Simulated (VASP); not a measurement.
# SiC in VASP: relaxation of the atoms with PBE

Aim: the relaxation of the atoms of SiC with PBE.

All numbers are computed with VASP 6.6.1; they aren't measurements. Logs are shortened: lines on timing, memory, paths and dates and some standing lists are left out, and cuts for length are marked.

**1. The cell of the first run**

The cell holds a slab with vacuum, 20 atoms: a = 3.076 Å, b = 5.048 Å, c = 31.544 Å, α = 90.00°, β = 90.00°, γ = 90.00°.

**2. Relaxation of the atoms, PBE**

INCAR reads:

```
PREC = Accurate
ENCUT = 520
EDIFF = 1E-6
ISMEAR = 0
SIGMA = 0.1
LREAL = Auto
LASPH = True
NELM = 80
ALGO = Normal
ISIF = 2
LWAVE = False
LCHARG = False
LDIPOL = True
IDIPOL = 3
DIPOL = 0.5 0.5 0.500
GGA = PE
IBRION = 2
NSW = 60
EDIFFG = -0.04
KPAR = 4
```

KPOINTS reads:

```
Automatic mesh
0
Gamma
  8 5 1
```

POSCAR reads:

```
SiC
1.0
    3.0759982100      0.0000000000      0.0000000000
    0.0000000000      5.0480000000      0.0000000000
    0.0000000000      0.0000000000     31.5435346190
Si C
10 10
Selective dynamics
Direct
    0.0000000000      0.0000000000      0.3170221765  F F F
    0.5000000000      0.5000000000      0.3451726145  F F F
    0.5000000000      0.0000000000      0.4014734811  F F F
    0.0000000000      0.5000000000      0.4296239191  F F F
    0.0000000000      0.0000000000      0.4859247857  F F F
    0.5000000000      0.5000000000      0.5140752143  T T T
    0.5000000000      0.0000000000      0.5703760809  T T T
    0.0000000000      0.5000000000      0.5985265189  T T T
    0.0000000000      0.0000000000      0.6548273855  T T T
    0.5000000000      0.5000000000      0.6829778235  T T T
    0.0000000000      0.6150000000      0.3170221765  F F F
    0.5000000000      0.1150000000      0.3451726145  F F F
    0.5000000000      0.6150000000      0.4014734811  F F F
    0.0000000000      0.1150000000      0.4296239191  F F F
    0.0000000000      0.6150000000      0.4859247857  F F F
    0.5000000000      0.1150000000      0.5140752143  T T T
    0.5000000000      0.6150000000      0.5703760809  T T T
    0.0000000000      0.1150000000      0.5985265189  T T T
    0.0000000000      0.6150000000      0.6548273855  T T T
    0.5000000000      0.1150000000      0.6829778235  T T T
```

Potentials or basis: VASP PAW PBE potentials, release 64 (Si, C).

Command:

```console
$ cat potpaw_PBE.64/Si/POTCAR potpaw_PBE.64/C/POTCAR > POTCAR
$ mpirun -np 4 vasp_std > vasp.out
```

OUTCAR:

```text
PREC = Accurate
   ENCUT = 520
   EDIFF = 1E-6
   ISMEAR = 0
   LREAL = Auto
   LASPH = True
   NELM = 80
   ISIF = 2
   GGA = PE
   IBRION = 2
   NSW = 60
   EDIFFG = -0.04

 ion  position               nearest neighbor table
   1  0.000  0.000  0.317-  12 1.87  12 1.87  11 1.94   3 3.08   3 3.08   2 3.09   2 3.09   2 3.09
                             2 3.09
   2  0.500  0.500  0.345-  13 1.87  11 1.87  11 1.87  12 1.94   4 3.08   4 3.08   3 3.09   3 3.09
                             1 3.09   1 3.09   1 3.09   1 3.09
   3  0.500  0.000  0.401-  12 1.87  14 1.87  14 1.87  13 1.94   1 3.08   1 3.08   5 3.08   5 3.08
                             2 3.09   2 3.09   4 3.09   4 3.09   4 3.09   4 3.09
   4  0.000  0.500  0.430-  15 1.87  13 1.87  13 1.87  14 1.94   6 3.08   6 3.08   2 3.08   2 3.08
                             5 3.09   5 3.09   3 3.09   3 3.09   3 3.09   3 3.09
   5  0.000  0.000  0.486-  16 1.87  16 1.87  14 1.87  15 1.94   7 3.08   7 3.08   3 3.08   3 3.08
                             6 3.09   6 3.09   6 3.09   6 3.09   4 3.09   4 3.09
   6  0.500  0.500  0.514-  15 1.87  15 1.87  17 1.87  16 1.94   4 3.08   4 3.08   8 3.08   8 3.08
                             5 3.09   5 3.09   5 3.09   5 3.09   7 3.09   7 3.09
   7  0.500  0.000  0.570-  16 1.87  18 1.87  18 1.87  17 1.94   5 3.08   5 3.08   9 3.08   9 3.08
                             6 3.09   6 3.09   8 3.09   8 3.09   8 3.09   8 3.09
   8  0.000  0.500  0.599-  19 1.87  17 1.87  17 1.87  18 1.94   6 3.08   6 3.08  10 3.08  10 3.08
                             9 3.09   9 3.09   7 3.09   7 3.09   7 3.09   7 3.09
   9  0.000  0.000  0.655-  18 1.87  20 1.87  20 1.87  19 1.94   7 3.08   7 3.08   8 3.09   8 3.09
                            10 3.09  10 3.09  10 3.09  10 3.09
  10  0.500  0.500  0.683-  19 1.87  19 1.87  20 1.94   8 3.08   8 3.08   9 3.09   9 3.09   9 3.09
                             9 3.09
  11  0.000  0.615  0.317-   2 1.87   2 1.87   1 1.94
  12  0.500  0.115  0.345-   3 1.87   1 1.87   1 1.87   2 1.94
  13  0.500  0.615  0.401-   2 1.87   4 1.87   4 1.87   3 1.94
  14  0.000  0.115  0.430-   5 1.87   3 1.87   3 1.87   4 1.94
  15  0.000  0.615  0.486-   6 1.87   6 1.87   4 1.87   5 1.94
  16  0.500  0.115  0.514-   5 1.87   5 1.87   7 1.87   6 1.94
  17  0.500  0.615  0.570-   6 1.87   8 1.87   8 1.87   7 1.94
  18  0.000  0.115  0.599-   9 1.87   7 1.87   7 1.87   8 1.94
  19  0.000  0.615  0.655-   8 1.87  10 1.87  10 1.87   9 1.94
  20  0.500  0.115  0.683-   9 1.87   9 1.87  10 1.94

  LATTYP: Found a simple orthorhombic cell.
 ALAT       =     3.0759982100
 B/A-ratio  =     1.6410932827
 C/A-ratio  =    10.2547311362

  Lattice vectors:

 A1 = (   3.0759982100,   0.0000000000,   0.0000000000)
 A2 = (   0.0000000000,   5.0480000000,   0.0000000000)
 A3 = (   0.0000000000,   0.0000000000,  31.5435346190)

Analysis of symmetry for initial positions (statically):
=====================================================================
 Subroutine PRICEL returns:
 Original cell was already a primitive cell.

 Routine SETGRP: Setting up the symmetry group for a
 simple orthorhombic supercell.

 Subroutine GETGRP returns: Found  4 space group operations
 (whereof  2 operations were pure point group operations)
 out of a pool of  8 trial point group operations.

The static configuration has the point symmetry C_1h.
 The point group associated with its full space group is C_2v.

Analysis of symmetry for dynamics (positions and initial velocities):
=====================================================================
 Subroutine PRICEL returns:
 Original cell was already a primitive cell.

 Routine SETGRP: Setting up the symmetry group for a
 simple orthorhombic supercell.

 Subroutine GETGRP returns: Found  4 space group operations
 (whereof  2 operations were pure point group operations)
 out of a pool of  8 trial point group operations.

The dynamic configuration has the point symmetry C_1h.
 The point group associated with its full space group is C_2v.

Analysis of constrained symmetry for selective dynamics:
=====================================================================
 Subroutine PRICEL returns:
 Original cell was already a primitive cell.

 Routine SETGRP: Setting up the symmetry group for a
 simple orthorhombic supercell.

 Subroutine GETGRP returns: Found  2 space group operations
 (whereof  2 operations were pure point group operations)
 out of a pool of  8 trial point group operations.
[... 109 lines left out ...]
   k-points           NKPTS =     15   k-points in BZ     NKDIM =     15   number of bands    NBANDS=     51
   number of dos      NEDOS =    301   number of ions     NIONS =     20
   total plane-waves  NPLWV = 230400
   dimension x,y,z NGX =    24 NGY =   40 NGZ =  240
   dimension x,y,z NGXF=    48 NGYF=   80 NGZF=  480
   ions per type =              10  10
   NGX,Y,Z   is equivalent  to a cutoff of  12.97, 13.17, 12.65 a.u.
   NGXF,Y,Z  is equivalent  to a cutoff of  25.94, 26.35, 25.30 a.u.
 SYSTEM =  unknown system
   PREC   = accura    normal or accurate (medium, high low for compatibility)
   ISTART =      0    job   : 0-new  1-cont  2-samecut
   ICHARG =      2    charge: 1-file 2-atom 10-const
   ISPIN  =      1    spin polarized calculation?
   LNONCOLLINEAR =      F non collinear calculations
   LSORBIT =      F    spin-orbit coupling
   LASPH  =      T    aspherical Exc in radial PAW
   ENCUT  =  520.0 eV  38.22 Ry    6.18 a.u.   5.72  9.39 58.65*2*pi/ulx,y,z
   NELM   =     80;   NELMIN=  2; NELMDL= -5     # of ELM steps
   EDIFF  = 0.1E-05   stopping-criterion for ELM
   LREAL  =      T    real-space projection
   EDIFFG = -.4E-01   stopping-criterion for IOM
   NSW    =     60    number of steps for IOM
   IBRION =      2    ionic relax: 0-MD 1-quasi-New 2-CG
   NFREE  =      1    steps in history (QN), initial steepest desc. (CG)
   ISIF   =      2    stress and relaxation
   ISYM   =      2    0-nonsym 1-usesym 2-fastsym
   POTIM  = 0.5000    time-step for ionic-motion
   TEBEG  =    0.0;   TEEND  =   0.0 temperature during run
   PSTRESS=    0.0 pullay stress
   NELECT =      80.0000    total number of electrons
   NUPDOWN=      -1.0000    fix difference up-down
   EMIN   =  10.00;   EMAX   =-10.00  energy-range for DOS
   EFERMI =   0.00;   METHOD = LEGACY
   ISMEAR =     0;   SIGMA  =   0.10  broadening in eV -4-tet -1-fermi 0-gaus
   EFERMI_NEDOS =   21; number of points for ismear=-14 and -15
   IALGO  =     38    algorithm
   IMIX   =      4    mixing-type and parameters
     AMIX     =   0.40;   BMIX     =  1.00
     AMIX_MAG =   1.60;   BMIX_MAG =  1.00
  volume/ion in A,a.u.               =      24.49       165.27
  Fermi-wavevector in a.u.,A,eV,Ry     =   0.894883  1.691084 10.895756  0.800815
  Thomas-Fermi vector in A             =   2.017145
   LORBIT       =      0    0 simple, 1 ext, 2 COOP (PROOUT), +10 PAW based schemes
   GGA     = PE    functional components
   LHFCALC =     F    Hartree Fock is set to
   AEXX    =    0.0000 exact exchange contribution
   IVDW    =     0    specifies the selected vdW correction
   LEPSILON=     F    determine dielectric tensor
   LRPA    =     F    only Hartree local field effects (RPA)
 conjugate gradient relaxation of ions
 non-spin polarized calculation
 Gauss-broadening in eV      SIGMA  =   0.10
  energy-cutoff  :      520.00
  volume of cell :      489.80
 maximum number of plane-waves:     13244
 NGX is ok and might be reduce to    24

 dipolmoment           0.000000      0.000000      0.000000 electrons x Angstroem

--------------------------------------- Ionic step        1  -------------------------------------------

 number of electron      79.9999998 magnetization

 Free energy of the ion-electron system (eV)
  ---------------------------------------------------
  ext. energy  EPLUGINS =         0.00000000
  ---------------------------------------------------
  free energy    TOTEN  =      -144.29423965 eV

  energy without entropy =     -144.29422978  energy(sigma->0) =     -144.29423472

------------------------ aborting loop because EDIFF is reached ----------------------------------------

  FORCE on cell =-STRESS in cart. coord.  units (eV):
  Direction    XX          YY          ZZ          XY          YZ          ZX
  --------------------------------------------------------------------------------------
  -------------------------------------------------------------------------------------
  Total        7.8506207     -9.9562512      2.4827374      0.0000000      0.0000002      0.0000000
  in kB       25.6802234    -32.5679667      8.1213006      0.0000000      0.0000008      0.0000000
  external PRESSURE =       0.4111858 kB  Pullay stress =       0.0000000 kB
[... 143 lines left out ...]
  FREE ENERGIE OF THE ION-ELECTRON SYSTEM (eV)
  ---------------------------------------------------
  free  energy   TOTEN  =      -144.9336380698 eV

  energy  without entropy=     -144.9336359740  energy(sigma->0) =     -144.93363702

 vacuum level on the upper side and lower side of the slab       (xc-potential included)        -0.110         0.000

[... ionic steps 4 to 11 ...]

--------------------------------------- Ionic step       12  -------------------------------------------

 number of electron      79.9999996 magnetization

------------------------ aborting loop because EDIFF is reached ----------------------------------------
[... 103 lines left out ...]
--------------------------------------- Ionic step       14  -------------------------------------------

 number of electron      79.9999996 magnetization

 dipolmoment           0.000000      0.000000     -0.012343 electrons x Angstroem

 Free energy of the ion-electron system (eV)
  ---------------------------------------------------
  ext. energy  EPLUGINS =         0.00000000
  ---------------------------------------------------
  free energy    TOTEN  =      -145.09448485 eV

  energy without entropy =     -145.09448248  energy(sigma->0) =     -145.09448366

 E-fermi :   0.8418     XC(G=0):  -5.3567

 val. band max:        0.5748186388   @ k =   0.0000   0.0000   0.0000
 cond. band min:       1.1206941233   @ k =   0.5000   0.4000   0.0000
 fundamental gap:      0.5458754845
 Fermi energy:         0.8418334622

 k-point     1 :       0.0000    0.0000    0.0000
  band No.  band energies     occupation
      1     -15.2117      2.00000
      2     -14.8018      2.00000
      3     -14.0794      2.00000
      4     -13.1625      2.00000
      5     -12.2900      2.00000
      6     -11.6706      2.00000
[... 799 lines left out ...]
     50       5.0189      0.00000
     51       5.3129      0.00000

------------------------ aborting loop because EDIFF is reached ----------------------------------------

 vacuum level on the upper side and lower side of the slab       (xc-potential included)        -0.231        -0.082

  FORCE on cell =-STRESS in cart. coord.  units (eV):
  Direction    XX          YY          ZZ          XY          YZ          ZX
  --------------------------------------------------------------------------------------
  -------------------------------------------------------------------------------------
  Total        7.8158731     -1.4712200      0.8714874      0.0000000      0.2406068      0.0000000
  in kB       25.5665602     -4.8125186      2.8507290      0.0000000      0.7870508      0.0000000
  external PRESSURE =       7.8682569 kB  Pullay stress =       0.0000000 kB
[... 35 lines left out ...]
  FREE ENERGIE OF THE ION-ELECTRON SYSTEM (eV)
  ---------------------------------------------------
  free  energy   TOTEN  =      -145.0944848451 eV

  energy  without entropy=     -145.0944824844  energy(sigma->0) =     -145.09448366

 reached required accuracy - stopping structural energy minimisation

 vacuum level on the upper side and lower side of the slab         5.634         5.785
```

It took 23 min on 4 MPI ranks of Intel Xeon Platinum 8488C (Sapphire Rapids), shared host; peak memory 0.7 GiB.

Results:

```
Free energy               : -145.0945 eV
Energy gained by relaxing : 40.0 meV/atom
Ionic steps               : 14
Band gap on the k mesh    : 0.55 eV (least direct gap 0.63 eV)
```

Step by step:
```tsv
step	energy change (eV)	largest force on free atoms (eV/Å)	pressure (GPa)
1	0.0000	3.0660	0.04
2	-0.6261	1.7256	0.59
3	-0.6394	1.4924	0.48
4	-0.7671	0.6409	0.75
5	-0.7704	0.5427	0.81
6	-0.7822	0.8130	0.75
7	-0.7884	0.4007	0.77
8	-0.7963	0.2252	0.79
9	-0.7968	0.1839	0.78
10	-0.7994	0.0904	0.79
11	-0.7994	0.0752	0.79
12	-0.8000	0.0511	0.79
13	-0.8000	0.0431	0.79
14	-0.8002	0.0342	0.79
```

Final structure:
```
Si C
1.0
     3.07600    0.00000    0.00000
     0.00000    5.04800    0.00000
     0.00000    0.00000   31.54353
Si C
10 10
Direct
  0.00000 0.00000 0.31702
  0.50000 0.50000 0.34517
  0.50000 0.00000 0.40147
  0.00000 0.50000 0.42962
  0.00000 0.00000 0.48592
  0.50000 0.49451 0.51441
  0.50000 0.99610 0.57130
  0.00000 0.49092 0.59889
  0.00000 0.00496 0.65831
  0.50000 0.47242 0.67658
  0.00000 0.61500 0.31702
  0.50000 0.11500 0.34517
  0.50000 0.61500 0.40147
  0.00000 0.11500 0.42962
  0.00000 0.61500 0.48592
  0.50000 0.11890 0.51444
  0.50000 0.61929 0.57129
  0.00000 0.11722 0.59939
  0.00000 0.63077 0.65715
  0.50000 0.13046 0.68194
```

Caveat: semilocal functionals underestimate gaps, and a narrow one can read as zero.
